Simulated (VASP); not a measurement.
A run of VASP 6.6.1 is set up as follows.

Contents of INCAR:

```
PREC = Accurate
ENCUT = 500
EDIFF = 1E-6
ISMEAR = 0
SIGMA = 0.01
LREAL = False
LASPH = True
NELM = 120
ALGO = Normal
ISIF = 2
LWAVE = False
LCHARG = False
GGA = PE
NBANDS = 16
GGA_COMPAT = False
```

The input KPOINTS:

```
Automatic mesh
0
Gamma
  4 4 4
```

POSCAR

```
GaP
1.0
    0.1058922106      2.7222755265      2.7222755265
    2.7222755265      0.1058922106      2.7222755265
    2.7222755265      2.7222755265      0.1058922106
Ga P
1 1
Direct
    0.0028699231      0.0028699231      0.0028699231
    0.2471300769      0.2471300769      0.2471300769
```

Potentials or basis: VASP PAW PBE potentials, release 64 (Ga_d, P).

Launch:

```sh
$ cat potpaw_PBE.64/Ga_d/POTCAR potpaw_PBE.64/P/POTCAR > POTCAR
$ mpirun -np 1 vasp_std > vasp.out
```

Question: Estimate the pressure.

Answer: 9.3 GPa.

Question: Predict the largest force.

Answer: 0.008 eV/Å.

Question: What does it give for the band gap on the k mesh?

Answer: 1.05 eV, indirect (least direct gap 1.82 eV).

Stress tensor (GPa, compression positive):
```
 9.34 -2.98 -2.98
-2.98  9.34 -2.98
-2.98 -2.98  9.34
```

Caveat: the k points lie up to 0.52 Å⁻¹ apart; the cell differs from its parent crystal (epitaxial 111 strain -4.0%). A k mesh can miss the band edges.

Time and hardware: the PBE single point behind this (2 atoms in its input) needed 8.4 s of wall time on one MPI rank of AMD EPYC 9R45 (Zen 5). The host was shared with other jobs, which can slow a run.
